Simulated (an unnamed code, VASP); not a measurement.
## Sn3PbO4: VASP beside the unnamed code

```xyz
8
Lattice="-2.7625 2.7625 5.1992 2.7625 -2.7625 5.1992 2.7625 2.7625 -5.1992" Properties=species:S:1:pos:R:3 pbc="T T T"
Sn    0.0000    0.0000    1.4792
Sn    2.7625    0.0000    3.7386
Sn    0.0000    2.7625    3.7386
Pb    0.0000    0.0000    6.5164
O    -1.3569    1.3569    2.6308
O     1.3569   -1.3569    2.6308
O     1.3569    1.3569    2.6308
O     1.4057    1.4057   -2.5684
```

Alike in both runs: functional PBE; k mesh 8 × 8 × 8; no spin polarisation.

The unnamed code relaxed the structure, and its values are those at the end. VASP's run is a single point on that final structure, the one shown.

```csv
,VASP,unnamed code
version,VASP 6.6.1,unnamed code
potentials or method,"VASP PAW PBE potentials, release 64 (Sn_d, Pb_d, O)","scalar-relativistic, plane waves, PAW"
plane-wave cutoff (eV),600,420
occupations,"gaussian, width 0.01 eV",fixed
valence electrons in the cell,80,80
```

```csv
,VASP,unnamed code,unnamed code less VASP
gap on the k mesh at the Fermi level (eV),0.76,0.75,-0.005
least direct gap on the mesh (eV),1.84,1.87,+0.027
pressure (GPa),0.1,0.0,-0.09
rms of the force components (eV/Å),0.027,0.000,-0.0270
```

Spin-orbit coupling is off throughout.

Time and hardware:

|  | VASP | unnamed code |
| --- | --- | --- |
| wall time | not given | 5.4 min |
| run on | 1 core | 1 thread |
| processor | Intel Xeon 8259CL | Intel Xeon at 2.5 GHz (Skylake/Cascade Lake) |
| launch command | `mpirun -np 1 vasp_std > vasp.out` | `dft run input.yaml --threads 1 --pin off --max-ram 2560MiB --backend cpu --events-out ev --progress --plain --runs-dir out` |

Each run was timed once on a host shared with other jobs, which can slow it. The unnamed code's time covers its whole relaxation, of 5 steps. The unnamed code was a development build.
